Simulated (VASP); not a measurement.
# C (P1) in VASP: single point with r2SCAN

Aim: the single point of C with r2SCAN.

Everything below comes from runs of VASP 6.6.1. Logs are shortened: lines on timing, memory, paths and dates and some standing lists are left out, and cuts for length are marked.

**1. The cell of the first run**

The typed cell holds 16 atoms: a = 4.207 Å, b = 4.207 Å, c = 6.871 Å, α = 90.00°, β = 90.00°, γ = 109.47°.

**2. Single point, r2SCAN (atom 4 moved 0.06 Å)**

File POSCAR:

```
C
1.0
   -2.4291088790      2.4291088790      2.4291088790
    2.4291088790     -2.4291088790      2.4291088790
    4.8582177580      4.8582177580      0.0000000000
C
16
Direct
    0.3257233395      0.0009089862     -0.0001484330
    0.8257233395      0.5009089862      0.4998515670
    0.3375405994      0.3381814062      0.3371239870
    0.8332497294      0.8236376271      0.8394989149
    0.0002681794      0.3263641463     -0.0001484330
    0.5002681794      0.8263641463      0.4998515670
    0.8375405994      0.8381814062      0.1625791470
    0.3375405994      0.3381814062      0.6625791470
    0.0002681794      0.6754538261     -0.0001484330
    0.5002681794      0.1754538261      0.4998515670
    0.1629957594      0.1636365662      0.1625791470
    0.6629957594      0.6636365662      0.6625791470
    0.6748130193      0.0009089862     -0.0001484330
    0.1748130193      0.5009089862      0.4998515670
    0.6629957594      0.6636365662      0.3371239870
    0.1629957594      0.1636365662      0.8371239870
```

File INCAR.step1:

```
SYSTEM = C
PREC = Accurate
ENCUT = 520
ISMEAR = 0
SIGMA = 0.05
LREAL = Auto
LASPH = .True.
NELM = 100
NBANDS = 46
GGA = PE
ALGO = Normal
EDIFF = 1E-4
LWAVE = .True.
LCHARG = .False.
```

File INCAR.step2:

```
SYSTEM = C
PREC = Accurate
ENCUT = 520
EDIFF = 1E-6
ISMEAR = 0
SIGMA = 0.05
LREAL = Auto
LASPH = .True.
NELM = 100
ALGO = Normal
ISIF = 2
LWAVE = .False.
LCHARG = .True.
METAGGA = R2SCAN
LMIXTAU = .True.
LELF = .True.
LVHAR = .True.
NBANDS = 46
ISTART = 1
```

File KPOINTS:

```
Automatic mesh
0
Gamma
  6 6 4
  0 0 0
```

Potentials or basis: VASP PAW PBE potentials, release 64 (C).

Launch:

```
$ cat potpaw_PBE.64/C/POTCAR > POTCAR
$ cp INCAR.step1 INCAR
$ mpirun -np 1 vasp_std > vasp.out
$ cp INCAR.step2 INCAR
$ mpirun -np 1 vasp_std > vasp.out
```

OUTCAR:

```text
SYSTEM = C
   PREC = Accurate
   ENCUT = 520
   EDIFF = 1E-6
   ISMEAR = 0
   LREAL = Auto
   LASPH = .True.
   NELM = 100
   ISIF = 2
   METAGGA = R2SCAN
   ISTART = 1

 ion  position               nearest neighbor table
   1  0.326  0.001  1.000-  13 1.47  11 1.58  16 1.58   9 1.58
   2  0.826  0.501  0.500-  14 1.47  12 1.58  15 1.58  10 1.58
   3  0.338  0.338  0.337-  11 1.47  15 1.58  14 1.58  10 1.58
   4  0.833  0.824  0.839-  12 1.46   9 1.55  13 1.60  16 1.63
   5  0.000  0.326  1.000-   9 1.47  11 1.58  16 1.58  13 1.58
   6  0.500  0.826  0.500-  10 1.47  12 1.58  15 1.58  14 1.58
[... 8 lines left out ...]
  15  0.663  0.664  0.337-   7 1.47   3 1.58   6 1.58   2 1.58
  16  0.163  0.164  0.837-   8 1.47   5 1.58   1 1.58   4 1.63

  LATTYP: Found a base centered orthorhombic cell.
 ALAT       =     4.8582177580
 B/A-ratio  =     1.4142135624
 C/A-ratio  =     1.4142135624

  Lattice vectors:

 A1 = (  -2.4291088790,   2.4291088790,   2.4291088790)
 A2 = (   2.4291088790,  -2.4291088790,   2.4291088790)
 A3 = (   4.8582177580,   4.8582177580,   0.0000000000)

Analysis of symmetry for initial positions (statically):
=====================================================================
 Subroutine PRICEL returns:
 Original cell was already a primitive cell.

 Routine SETGRP: Setting up the symmetry group for a
 base centered orthorhombic supercell.

 Subroutine GETGRP returns: Found  1 space group operations
 (whereof  1 operations were pure point group operations)
 out of a pool of  8 trial point group operations.

The static configuration has the point symmetry C_1 .

Analysis of symmetry for dynamics (positions and initial velocities):
=====================================================================
 Subroutine PRICEL returns:
 Original cell was already a primitive cell.

 Routine SETGRP: Setting up the symmetry group for a
 base centered orthorhombic supercell.

 Subroutine GETGRP returns: Found  1 space group operations
 (whereof  1 operations were pure point group operations)
 out of a pool of  8 trial point group operations.

The dynamic configuration has the point symmetry C_1 .

 Subroutine INISYM returns: Found  1 space group operations
 (whereof  1 operations are pure point group operations),
 and found     1 'primitive' translations

----------------------------------------------------------------------------------------

                                     Primitive cell

  volume of cell :     114.6650

  direct lattice vectors                    reciprocal lattice vectors
    -2.429108879  2.429108879  2.429108879    -0.102918400  0.102918400  0.205836801
     2.429108879 -2.429108879  2.429108879     0.102918400 -0.102918400  0.205836801
     4.858217758  4.858217758  0.000000000     0.102918400  0.102918400  0.000000000

  length of vectors
     4.207339996  4.207339996  6.870557442     0.252097566  0.252097566  0.145548598

  position of ions in fractional coordinates (direct lattice)
     0.325723340  0.000908986  0.999851567
     0.825723340  0.500908986  0.499851567
     0.337540599  0.338181406  0.337123987
     0.833249729  0.823637627  0.839498915
     0.000268179  0.326364146  0.999851567
     0.500268179  0.826364146  0.499851567
[... 8 lines left out ...]
     0.662995759  0.663636566  0.337123987
     0.162995759  0.163636566  0.837123987

  ion indices of the primitive-cell ions
   primitive index   ion index
                 1           1
                 2           2
                 3           3
                 4           4
                 5           5
                 6           6
[... 8 lines left out ...]
                15          15
                16          16

----------------------------------------------------------------------------------------

 KPOINTS: Automatic mesh

Automatic generation of k-mesh.
 Grid dimensions read from file:
 generate k-points for:    6    6    4

 Generating k-lattice:

  Cartesian coordinates                     Fractional coordinates (reciprocal lattice)
    -0.017153067  0.017153067  0.034306133     0.166666667  0.000000000  0.000000000
     0.017153067 -0.017153067  0.034306133     0.000000000  0.166666667  0.000000000
     0.025729600  0.025729600  0.000000000     0.000000000  0.000000000  0.250000000

  Length of vectors
     0.042016261  0.042016261  0.036387149

  Shift w.r.t. Gamma in fractional coordinates (k-lattice)
     0.000000000  0.000000000  0.000000000

 Subroutine IBZKPT returns following result:
 ===========================================

 Found     76 irreducible k-points:

 Following reciprocal coordinates:
            Coordinates               Weight
  0.000000  0.000000  0.000000      1.000000
  0.166667  0.000000  0.000000      2.000000
  0.000000  0.166667  0.000000      2.000000
  0.333333  0.000000  0.000000      2.000000
  0.000000  0.333333  0.000000      2.000000
  0.500000  0.000000  0.000000      1.000000
[... 16 lines left out ...]
 -0.166667 -0.000000  0.250000      2.000000
  0.000000  0.166667 -0.250000      2.000000
 [... further k-points ...]
   k-points           NKPTS =     76   k-points in BZ     NKDIM =     76   number of bands    NBANDS=     46
   number of dos      NEDOS =    301   number of ions     NIONS =     16
   total plane-waves  NPLWV =  55296
   dimension x,y,z NGX =    32 NGY =   32 NGZ =   54
   dimension x,y,z NGXF=    64 NGYF=   64 NGZF=  108
   ions per type =              16
   NGX,Y,Z   is equivalent  to a cutoff of  12.64, 12.64, 13.07 a.u.
   NGXF,Y,Z  is equivalent  to a cutoff of  25.29, 25.29, 26.13 a.u.
 SYSTEM =  C
   PREC   = accura    normal or accurate (medium, high low for compatibility)
   ISTART =      1    job   : 0-new  1-cont  2-samecut
   ICHARG =      0    charge: 1-file 2-atom 10-const
   ISPIN  =      1    spin polarized calculation?
   LNONCOLLINEAR =      F non collinear calculations
   LSORBIT =      F    spin-orbit coupling
   LASPH  =      T    aspherical Exc in radial PAW
   ENCUT  =  520.0 eV  38.22 Ry    6.18 a.u.   7.82  7.82 12.77*2*pi/ulx,y,z
   NELM   =    100;   NELMIN=  2; NELMDL=  0     # of ELM steps
   EDIFF  = 0.1E-05   stopping-criterion for ELM
   LREAL  =      T    real-space projection
   EDIFFG = 0.1E-04   stopping-criterion for IOM
   NSW    =      0    number of steps for IOM
   IBRION =     -1    ionic relax: 0-MD 1-quasi-New 2-CG
   NFREE  =      0    steps in history (QN), initial steepest desc. (CG)
   ISIF   =      2    stress and relaxation
   ISYM   =      2    0-nonsym 1-usesym 2-fastsym
   POTIM  = 0.5000    time-step for ionic-motion
   TEBEG  =    0.0;   TEEND  =   0.0 temperature during run
   PSTRESS=    0.0 pullay stress
   NELECT =      64.0000    total number of electrons
   NUPDOWN=      -1.0000    fix difference up-down
   EMIN   =  10.00;   EMAX   =-10.00  energy-range for DOS
   EFERMI =   0.00;   METHOD = LEGACY
   ISMEAR =     0;   SIGMA  =   0.05  broadening in eV -4-tet -1-fermi 0-gaus
   EFERMI_NEDOS =   21; number of points for ismear=-14 and -15
   IALGO  =     38    algorithm
   IMIX   =      4    mixing-type and parameters
     AMIX     =   0.40;   BMIX     =  1.00
     AMIX_MAG =   1.60;   BMIX_MAG =  1.00
  volume/ion in A,a.u.               =       7.17        48.36
  Fermi-wavevector in a.u.,A,eV,Ry     =   1.347901  2.547163 24.719552  1.816836
  Thomas-Fermi vector in A             =   2.475613
   LORBIT       =      0    0 simple, 1 ext, 2 COOP (PROOUT), +10 PAW based schemes
   METAGGA = R2SCAN    functional components
   LHFCALC =     F    Hartree Fock is set to
   AEXX    =    0.0000 exact exchange contribution
   IVDW    =     0    specifies the selected vdW correction
   LEPSILON=     F    determine dielectric tensor
   LRPA    =     F    only Hartree local field effects (RPA)
 non-spin polarized calculation
 Gauss-broadening in eV      SIGMA  =   0.05
  energy-cutoff  :      520.00
  volume of cell :      114.67
 maximum number of plane-waves:      3136
   NGX = 15   NGY = 15   NGZ = 25

 number of electron      63.9999997 magnetization

 Free energy of the ion-electron system (eV)
  ---------------------------------------------------
  ext. energy  EPLUGINS =         0.00000000
  ---------------------------------------------------
  free energy    TOTEN  =      -145.97111198 eV

  energy without entropy =     -145.97111198  energy(sigma->0) =     -145.97111198

 E-fermi :   6.9779     XC(G=0): -12.4583

 val. band max:        6.7215888486   @ k =   0.5000   0.5000   0.0000
 cond. band min:       9.6428903646   @ k =   0.5000   0.1667   0.0000
 fundamental gap:      2.9213015160
 Fermi energy:         6.9778884708

 k-point     1 :       0.0000    0.0000    0.0000
  band No.  band energies     occupation
      1     -15.4501      2.00000
      2     -14.5051      2.00000
      3     -10.8090      2.00000
      4      -8.8806      2.00000
      5      -7.0440      2.00000
      6      -6.9542      2.00000
[... 36 lines left out ...]
     43      15.0873      0.00000
     44      15.7012      0.00000

 k-point     2 :       0.1667    0.0000    0.0000
  band No.  band energies     occupation
      1     -15.3112      2.00000
      2     -14.4402      2.00000
      3     -10.6490      2.00000
      4      -9.3679      2.00000
      5      -8.2550      2.00000
      6      -7.6858      2.00000
[... 36 lines left out ...]
     43      15.3516      0.00000
     44      15.5522      0.00000

 k-point     3 :       0.0000    0.1667    0.0000
  band No.  band energies     occupation
      1     -15.3105      2.00000
      2     -14.4386      2.00000
      3     -10.6492      2.00000
      4      -9.3903      2.00000
      5      -8.2976      2.00000
      6      -7.6581      2.00000
[... 976 lines left out ...]
     43      15.5670      0.00000
     44      15.6462      0.00000

 k-point    24 :       0.0000    0.1667   -0.2500
  band No.  band energies     occupation
      1     -15.2120      2.00000
      2     -14.6055      2.00000
      3     -10.3410      2.00000
      4      -9.1793      2.00000
      5      -8.7478      2.00000
      6      -7.9906      2.00000
[... 36 lines left out ...]
     43      15.5816      0.00000
     44      15.6763      0.00000

 [... further k-points ...]

 [bands above 44 left out]

------------------------ aborting loop because EDIFF is reached ----------------------------------------

  FORCE on cell =-STRESS in cart. coord.  units (eV):
  Direction    XX          YY          ZZ          XY          YZ          ZX
  --------------------------------------------------------------------------------------
  -------------------------------------------------------------------------------------
  Total        0.4019047      1.7047118     -0.2165807      0.0447598      0.0635504     -0.0009760
  in kB        5.6156853     23.8193895     -3.0262128      0.6254148      0.8879689     -0.0136370
  external PRESSURE =       8.8029540 kB  Pullay stress =       0.0000000 kB

 VOLUME and BASIS-vectors are now :
 -----------------------------------------------------------------------------
  energy-cutoff  :      520.00
  volume of cell :      114.67
      direct lattice vectors                 reciprocal lattice vectors
    -2.429108879  2.429108879  2.429108879    -0.102918400  0.102918400  0.205836801
     2.429108879 -2.429108879  2.429108879     0.102918400 -0.102918400  0.205836801
     4.858217758  4.858217758  0.000000000     0.102918400  0.102918400  0.000000000

 POSITION                                       TOTAL-FORCE (eV/Angst)
 -----------------------------------------------------------------------------------
      4.06849      5.64651      0.79343        -0.022270      0.056886     -0.034371
      1.63938      3.21740      3.22253        -0.049900      0.019028     -0.002666
      1.63938      1.63627      1.64140        -0.026381     -0.025442     -0.030419
      4.05512      4.10182      4.02476         0.574782     -1.126201      1.527275
      5.64962      4.06537      0.79343        -0.153832      0.073451     -0.190970
      3.22051      1.63627      3.22253         0.117577     -0.017009      0.106739
[... 8 lines left out ...]
      1.63938      1.63627      3.22253        -0.015783     -0.000688      0.021733
      4.06849      4.06537      0.79343        -0.091977      0.066866     -0.397567
 -----------------------------------------------------------------------------------
    total drift:                               -0.007277      0.009604     -0.014055

  FREE ENERGIE OF THE ION-ELECTRON SYSTEM (eV)
  ---------------------------------------------------
  free  energy   TOTEN  =      -145.9711119782 eV

  energy  without entropy=     -145.9711119782  energy(sigma->0) =     -145.97111198
```

Wall time 9.6 min (1 thread of Intel Xeon 6975P-C (Granite Rapids), shared host); peak memory 0.38 GiB.

What came out:

- Free energy: -145.9711 eV
- Pressure: 0.9 GPa
- Largest force: 1.983 eV/Å
- Band gap on the k mesh: 2.92 eV

Forces in eV/Å, atoms in the order of the input:
```
C   -0.022  0.057 -0.034
C   -0.050  0.019 -0.003
C   -0.026 -0.025 -0.030
C    0.575 -1.126  1.527
C   -0.154  0.073 -0.191
C    0.118 -0.017  0.107
C    0.115  0.139  0.044
C   -0.069 -0.033 -0.201
C   -0.104  0.549 -0.209
C   -0.037  0.032 -0.030
C    0.030  0.000  0.021
C   -0.184  0.213 -0.385
C   -0.121  0.082 -0.215
C    0.038 -0.029 -0.025
C   -0.016 -0.001  0.022
C   -0.092  0.067 -0.398
```

Stress tensor (GPa, compression positive):
```
 0.56  0.06  0.00
 0.06  2.38  0.09
 0.00  0.09 -0.30
```

Caveat: the cell differs from its parent crystal (atom 4 moved 0.06 Å); the PAW data sets were made with another functional, which shifts forces and pressure a little. A k mesh can miss the band edges.
